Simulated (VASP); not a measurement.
# In3GaAs4 (I-42m) in VASP: settings compared, part 2 of 2

VASP 6.6.1.

## Step 3: Single point, PBE (28.86 Å³/atom)

This run uses another cell than the first one, of 28.86 Å³/atom.

Input file INCAR:

```
SYSTEM = In3GaAs4
ALGO = Normal
EDIFF = 1E-6
ENCUT = 520
GGA = PE
ISIF = 2
ISMEAR = -1
LASPH = .TRUE.
LCHARG = .FALSE.
LREAL = .FALSE.
LWAVE = .FALSE.
NBANDS = 46
NELM = 60
PREC = Accurate
SIGMA = 0.02
```

Input file KPOINTS:

```
k-points
0
G
  6 6 6
  0 0 0
```

Input file POSCAR:

```
In3GaAs4
1.0
   -3.0685159854      3.0685159854      6.1300044072
    3.0685159854     -3.0685159854      6.1300044072
    3.0685159854      3.0685159854     -6.1300044072
Ga As In
1 4 3
Direct
    0.0000000000      0.0000000000      0.0000000000
    0.3575207115      0.3575207115      0.4749475594
    0.1174268479      0.6424792885      0.0000000000
    0.8825731521      0.8825731521      0.5250524406
    0.6424792885      0.1174268479      0.0000000000
    0.7500000000      0.2500000000      0.5000000000
    0.5000000000      0.5000000000      0.0000000000
    0.2500000000      0.7500000000      0.5000000000
```

Potentials or basis: VASP PAW PBE potentials, release 64 (Ga_d, As, In_d).

Started as:

```console
cat potpaw_PBE.64/Ga_d/POTCAR potpaw_PBE.64/As/POTCAR potpaw_PBE.64/In_d/POTCAR > POTCAR
mpirun -np 1 vasp_std > vasp.out
```

OUTCAR:

```text
SYSTEM = In3GaAs4
   EDIFF = 1E-6
   ENCUT = 520
   GGA = PE
   ISIF = 2
   ISMEAR = -1
   LASPH = .TRUE.
   LREAL = .FALSE.
   NELM = 60
   PREC = Accurate

 ion  position               nearest neighbor table
   1  0.000  0.000  0.000-   2 2.53   3 2.53   5 2.53   4 2.53
   2  0.358  0.358  0.475-   1 2.53   6 2.69   8 2.69   7 2.71
   3  0.117  0.642  0.000-   1 2.53   8 2.69   6 2.69   7 2.71
   4  0.883  0.883  0.525-   1 2.53   6 2.69   8 2.69   7 2.71
   5  0.642  0.117  0.000-   1 2.53   6 2.69   8 2.69   7 2.71
   6  0.750  0.250  0.500-   2 2.69   3 2.69   4 2.69   5 2.69
[... 1389 lines left out ...]
  Total       -1.9400372     -1.9400372     -1.9365265      0.0000000      0.0000000      0.0000000
  in kB      -13.4630380    -13.4630380    -13.4386757      0.0000000      0.0000000      0.0000000
  external PRESSURE =     -13.4549172 kB  Pullay stress =       0.0000000 kB

 VOLUME and BASIS-vectors are now :
 -----------------------------------------------------------------------------
  energy-cutoff  :      520.00
  volume of cell :      230.88
      direct lattice vectors                 reciprocal lattice vectors
    -3.068515985  3.068515985  6.130004407     0.000000000  0.162945216  0.081566010
     3.068515985 -3.068515985  6.130004407     0.162945216  0.000000000  0.081566010
     3.068515985  3.068515985 -6.130004407     0.162945216  0.162945216  0.000000000

 POSITION                                       TOTAL-FORCE (eV/Angst)
 -----------------------------------------------------------------------------------
      0.00000      0.00000      0.00000         0.000000      0.000000     -0.000000
      1.45738      1.45738      1.47178         0.010452      0.010452      0.014505
      1.61113     -1.61113      4.65823        -0.010452      0.010452     -0.014505
      1.61113      1.61113      7.60178        -0.010452     -0.010452      0.014505
     -1.61113      1.61113      4.65823         0.010452     -0.010452     -0.014505
     -0.00000      3.06852      3.06500         0.000000      0.000000     -0.000000
      0.00000      0.00000      6.13000         0.000000      0.000000     -0.000000
      3.06852     -0.00000      3.06500        -0.000000      0.000000     -0.000000
 -----------------------------------------------------------------------------------
    total drift:                                0.000002      0.000002     -0.000001

  FREE ENERGIE OF THE ION-ELECTRON SYSTEM (eV)
  ---------------------------------------------------
  free  energy   TOTEN  =       -31.3449853760 eV

  energy  without entropy=      -31.3446214082  energy(sigma->0) =      -31.34480339
```

OSZICAR:

```text
N       E                     dE             d eps       ncg     rms          rms(c)
DAV:   1     0.672687093702E+03    0.67269E+03   -0.32187E+04  2826   0.180E+03
DAV:   2     0.695289418300E+02   -0.60316E+03   -0.58642E+03  2848   0.479E+02
DAV:   3    -0.262300342941E+02   -0.95759E+02   -0.93081E+02  3280   0.189E+02
DAV:   4    -0.320228283438E+02   -0.57928E+01   -0.57614E+01  3348   0.455E+01
DAV:   5    -0.322353804488E+02   -0.21255E+00   -0.21245E+00  3728   0.925E+00    0.800E+00
DAV:   6    -0.313921006250E+02    0.84328E+00   -0.16234E+00  3810   0.122E+01    0.420E+00
DAV:   7    -0.313412937994E+02    0.50807E-01   -0.76358E-01  4064   0.387E+00    0.124E+00
DAV:   8    -0.313424221865E+02   -0.11284E-02   -0.89911E-02  3644   0.265E+00    0.612E-01
DAV:   9    -0.313444024436E+02   -0.19803E-02   -0.15186E-02  3792   0.140E+00    0.258E-01
DAV:  10    -0.313447575143E+02   -0.35507E-03   -0.33209E-03  3818   0.532E-01    0.116E-01
DAV:  11    -0.313449878508E+02   -0.23034E-03   -0.79675E-04  3684   0.147E-01    0.741E-02
DAV:  12    -0.313449790305E+02    0.88203E-05   -0.52944E-05  3474   0.554E-02    0.192E-02
DAV:  13    -0.313449890301E+02   -0.99996E-05   -0.49897E-05  2810   0.234E-02    0.185E-02
DAV:  14    -0.313449854521E+02    0.35780E-05   -0.11800E-05  3258   0.185E-02    0.119E-02
DAV:  15    -0.313449853760E+02    0.76141E-07   -0.30513E-06  2570   0.593E-03
   1 F= -.31344985E+02 E0= -.31344803E+02  d E =-.363968E-03
```

stdout:

```text
POSCAR found type information on POSCAR GaAsIn
 POSCAR found :  3 types and       8 ions
 scaLAPACK will be used
 LDA part: xc-table for (Slater+PW92), standard interpolation
 POSCAR, INCAR and KPOINTS ok, starting setup
 FFT: planning ... GRIDC
 FFT: planning ... GRID_SOFT
 FFT: planning ... GRID
 WAVECAR not read
 entering main loop
```

Wall time 9.4 min (1 thread of Intel Xeon Platinum 8259CL at 2.50GHz (Skylake/Cascade Lake), shared host); peak memory 0.59 GiB.

Results:

- Free energy: -31.3450 eV
- Pressure: -1.3 GPa
- Largest force: 0.021 eV/Å
- Band gap on the k mesh: zero (filled and empty bands touch)

Forces on the atoms (eV/Å):
```
Ga   0.000  0.000  0.000
As   0.010  0.010  0.015
As  -0.010  0.010 -0.015
As  -0.010 -0.010  0.015
As   0.010 -0.010 -0.015
In   0.000  0.000  0.000
In   0.000  0.000  0.000
In   0.000  0.000  0.000
```

Levels at points of the mesh, in eV from the Fermi level:
```csv
k point,band 34,band 35,band 36,band 37,band 38,band 39
"(0.00, 0.00, 0.00)",-0.59,-0.03,-0.01,-0.01,1.66,1.90
"(0.50, 0.00, 0.00)",-1.68,-1.03,-0.94,2.35,2.65,2.86
"(0.50, 0.50, 0.00)",-0.86,-0.83,-0.74,0.64,0.84,2.14
"(0.50, 0.50, 0.50)",-1.40,-1.18,-1.18,1.68,1.68,1.85
```

Caveat: semilocal functionals underestimate gaps, so a narrow gap can read as zero; spin-orbit coupling is left out, which moves the levels of the heavy elements.

## Step 4: Single point, r2SCAN (28.57 Å³/atom)

This run uses another cell than the first one, of 28.57 Å³/atom.

Input file POSCAR:

```
In3GaAs4
1.0
   -3.0586160474      3.0586160474      6.1079442329
    3.0586160474     -3.0586160474      6.1079442329
    3.0586160474      3.0586160474     -6.1079442329
Ga As In
1 4 3
Direct
    0.0000000000      0.0000000000      0.0000000000
    0.3570080130      0.3570080130      0.4741751742
    0.1171671612      0.6429919870      0.0000000000
    0.8828328388      0.8828328388      0.5258248258
    0.6429919870      0.1171671612      0.0000000000
    0.7500000000      0.2500000000      0.5000000000
    0.5000000000      0.5000000000      0.0000000000
    0.2500000000      0.7500000000      0.5000000000
```

Input file INCAR.step1:

```
SYSTEM = In3GaAs4
  PREC = Accurate
  ENCUT = 520
  ISMEAR = -1
  SIGMA = 0.02
  LREAL = .FALSE.
  LASPH = .TRUE.
  NELM = 60
  NBANDS = 46
  GGA = PE
  ALGO = Normal
  EDIFF = 1E-4
  LWAVE = .TRUE.
  LCHARG = .FALSE.
```

Input file INCAR.step2:

```
SYSTEM = In3GaAs4
  PREC = Accurate
  ENCUT = 520
  EDIFF = 1E-6
  ISMEAR = -1
  SIGMA = 0.02
  LREAL = .FALSE.
  LASPH = .TRUE.
  NELM = 60
  ALGO = Normal
  ISIF = 2
  LWAVE = .FALSE.
  LCHARG = .TRUE.
  METAGGA = R2SCAN
  LMIXTAU = .TRUE.
  LELF = .TRUE.
  LVHAR = .TRUE.
  NBANDS = 46
  ISTART = 1
```

Input file KPOINTS:

```
regular mesh
0
G
  6 6 6
  0 0 0
```

Started as:

```console
cat potpaw_PBE.64/Ga_d/POTCAR potpaw_PBE.64/As/POTCAR potpaw_PBE.64/In_d/POTCAR > POTCAR
cp INCAR.step1 INCAR
mpirun -np 1 vasp_std > vasp.out
cp INCAR.step2 INCAR
mpirun -np 1 vasp_std > vasp.out
```

Wall time 15 min (1 thread of Intel Xeon Platinum 8488C (Sapphire Rapids), shared host); peak memory 0.65 GiB.

It converged, with:

```
Free energy            : -141.0394 eV
Pressure               : -3.1 GPa
Largest force          : 0.031 eV/Å
Band gap on the k mesh : zero (filled and empty bands touch)
```

Forces on the atoms (eV/Å):
```
Ga   0.000  0.000  0.000
As   0.016  0.016  0.021
As  -0.016  0.016 -0.021
As  -0.016 -0.016  0.021
As   0.016 -0.016 -0.021
In   0.000  0.000  0.000
In   0.000  0.000  0.000
In   0.000  0.000  0.000
```

Levels at points of the mesh, in eV from the Fermi level:
| k point | band 33 | band 34 | band 35 | band 36 | band 37 | band 38 | band 39 | band 40 |
| --- | --- | --- | --- | --- | --- | --- | --- | --- |
| (0.00, 0.00, 0.00) | -2.17 | -0.13 | -0.03 | -0.01 | -0.01 | 1.91 | 2.18 | 4.11 |
| (0.50, 0.00, 0.00) | -1.79 | -1.74 | -1.07 | -0.97 | 2.72 | 3.04 | 3.21 | 3.49 |
| (0.50, 0.50, 0.00) | -0.96 | -0.89 | -0.86 | -0.77 | 0.98 | 1.21 | 2.49 | 2.99 |
| (0.50, 0.50, 0.50) | -1.46 | -1.46 | -1.22 | -1.22 | 1.95 | 1.95 | 2.14 | 2.23 |

Caveat: the cell stands under tension; semilocal functionals underestimate gaps, so a narrow gap can read as zero; the PAW data sets were made with another functional, which shifts forces and pressure a little; spin-orbit coupling is left out, which moves the levels of the heavy elements.

## Step 5: The runs side by side

| level | cell | gap on the mesh (eV) | pressure (GPa) | largest force (eV/Å) |
| --- | --- | --- | --- | --- |
| PBE | a = 7.437 Å, angles 131.8, 131.8, 70.6°, 8 atoms | none | 0.1 | 0.01 |
| PBE | a = 7.511 Å, angles 131.8, 131.8, 70.6°, 8 atoms | none | -1.3 | 0.02 |
| r2SCAN | a = 7.484 Å, angles 131.8, 131.8, 70.6°, 8 atoms | none | -3.1 | 0.03 |

Alike in all rows: task single point; potentials or basis VASP PAW PBE potentials, release 64 (Ga_d, As, In_d); no spin polarisation; k mesh 6 × 6 × 6; cutoff (eV) 520; smearing fermi-dirac 0.02 eV.

Caveats: semilocal functionals underestimate gaps, so a narrow gap can read as zero; spin-orbit coupling is left out, which moves the levels of the heavy elements; the cell stands under tension (at least some runs); the PAW data sets were made with another functional, which shifts forces and pressure a little (at least some runs).

Total energies depend on the potentials used, so only differences within one code and one set of settings carry meaning.
